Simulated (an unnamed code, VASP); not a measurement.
One calculation of SiTe, two programs

```
CELL_PARAMETERS angstrom
3.70904 0.00000 0.00000
-1.85452 3.21212 0.00000
0.00000 0.00000 6.18009
ATOMIC_POSITIONS crystal
Si 0.00000 0.00000 0.80256
Si 0.00000 0.00000 0.19744
Te 0.33333 0.66667 0.61461
Te 0.66667 0.33333 0.38539
```

Alike in both runs: task relaxation of cell and atoms; functional PBE; k mesh 6 × 6 × 4; occupations gaussian, width 0.1 eV; no spin polarisation.

```csv
,VASP,unnamed code
version,VASP 6.6.1,unnamed code
potentials or method,"VASP PAW PBE potentials, release 64 (Si, Te), cutoff 600 eV","scalar-relativistic, plane waves, PAW"
valence electrons in the cell,20,40
```

The unnamed code gave:

* gap on the k mesh at the Fermi level, each at its own relaxed structure (eV): 0.65
* relaxed volume (Å³/atom): 36.11
* relaxed cell length with the largest relative difference (Å): 11.221

**Question.** Estimate VASP's values.

**Answer.** gap on the k mesh at the Fermi level, each at its own relaxed structure (eV): 0.97; relaxed volume (Å³/atom): 37.72; relaxed cell length with the largest relative difference (Å): 11.759.

One of these differences is far larger than is usual between the two programs; its cause wasn't traced. VASP's potentials hold 20 valence electrons a cell and the unnamed code's 40, so a difference there can come from the potentials and not from the codes.

Neither program's run includes spin-orbit coupling. Noted on VASP's run: the volume moved by over 15 %.

Run times:

|  | VASP | unnamed code |
| --- | --- | --- |
| wall time | not given | 222 s |
| run on | 1 core | 1 thread |
| processor | Intel Xeon Platinum 8375C (Ice Lake) | Arm Neoverse N1 |
| launch command | `mpirun -np 1 vasp_std > vasp.out` | `dft run input.yaml --threads 1 --pin off --max-ram 2560MiB --backend cpu --events-out ev --progress --plain --runs-dir out` |

Each run was timed once on a host shared with other jobs, which can slow it. The unnamed code's time covers its whole relaxation, of 31 steps. The unnamed code was a development build.
